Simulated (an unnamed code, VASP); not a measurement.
## Ga3SbAs2 in VASP and in the unnamed code

```xyz
12
Lattice="4.1824 0.0001 0.0001 -0.0003 -8.3560 -0.0003 -2.0914 2.0887 -8.8419" Properties=species:S:1:pos:R:3 pbc="T T T"
Ga   -0.0006   -4.1785   -6.0341
Ga   -0.0001   -0.0005   -6.0339
Ga    2.0910   -6.2666   -2.8071
Ga    2.0913   -2.0887   -2.8068
Ga    0.0002   -0.0001    0.0005
Ga   -0.0003   -4.1781    0.0003
Sb    2.0907   -4.1777   -4.4218
Sb    2.0911    0.0002   -4.4216
As   -0.0002   -6.2671   -1.4040
As    0.0001   -2.0891   -1.4037
As   -0.0003   -6.2674   -7.4395
As   -0.0005   -2.0894   -7.4393
```

Change from the starting cell: cell x2, atoms moved at random (sigma 0.1 Å) and cell strained at random (1.5 %), then relaxed without symmetry.

Alike in both runs: functional PBE; k mesh 6 × 4 × 6; occupations gaussian, width 0.2 eV; no spin polarisation.

The unnamed code relaxed the structure, and its values are those at the end. VASP's run is a single point on that final structure, the one shown.

```csv
,VASP,unnamed code
version,VASP 6.6.1,unnamed code
potentials or method,"VASP PAW PBE potentials, release 64 (Ga_d, Sb, As)","scalar-relativistic, plane waves, PAW"
plane-wave cutoff (eV),520,420
valence electrons in the cell,108,168
```

VASP gave:

* gap on the k mesh at the Fermi level (eV): none
* pressure (GPa): 0.1

Task: Estimate the unnamed code's values.

Result: gap on the k mesh at the Fermi level (eV): none; pressure (GPa): 0.0.

A gap of «none» marks a metal or a gap that the smearing closes. The functional is the same, so the differences come from potentials, cutoffs and numerics. VASP's potentials hold 108 valence electrons a cell and the unnamed code's 168, so a difference there can come from the potentials and not from the codes.

Neither program's run includes spin-orbit coupling.

Cost of the runs:

|  | VASP | unnamed code |
| --- | --- | --- |
| wall time | not given | 289 s |
| run on | 4 cores (one MPI rank each) | 4 threads |
| processor | virtual AMD Turin | Intel Xeon Platinum 8488C (Sapphire Rapids) |
| launch command | `mpirun -np 4 vasp_std > vasp.out` | `dft run input.yaml --threads 4 --pin off --max-ram 8192MiB --backend cpu --events-out ev --progress --plain --runs-dir out` |

Each time is that of a single run on a shared host, so it is rough. The unnamed code's time covers its whole relaxation, of 6 steps. The unnamed code was a development build. These times show the scale of the cost.
